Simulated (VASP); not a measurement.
Mg5C, 6 atoms in the cell. The cell holds a slab with vacuum, 6 atoms: a = 3.210 Å, b = 3.210 Å, c = 25.814 Å, α = 90.00°, β = 90.00°, γ = 120.00°. 

| Quantity | Value |
| --- | --- |
| Program | VASP 6.6.1 |
| Task | single point |
| Functional | PBE |
| Potentials or basis | VASP PAW PBE potentials, release 64 (Mg, C) |
| Cutoff | 520 eV |
| k mesh | 9 × 9 × 1 |
| Occupations | gaussian, width 0.1 eV |
| Spin | no spin polarisation |
| Dipole correction | yes |
| Further INCAR settings | ALGO = Normal; EDIFF = 1e-06; NBANDS = 16; NELMDL = -8 |

Potentials or basis: VASP PAW PBE potentials, release 64 (Mg, C).

Command:

```bash
$ cat potpaw_PBE.64/Mg/POTCAR potpaw_PBE.64/C/POTCAR > POTCAR
$ mpirun -np 1 vasp_std > vasp.out
```

Hardware: 1 thread of Intel(R) Xeon(R) Processor (Emerald Rapids), on a shared host.

**Question.** Estimate the wall time of this run.

**Answer.** Run time: 5.5 min on 1 thread of Intel(R) Xeon(R) Processor (Emerald Rapids), on a shared host, peak memory 0.33 GiB. Counts: scf iterations 31, k points 25.
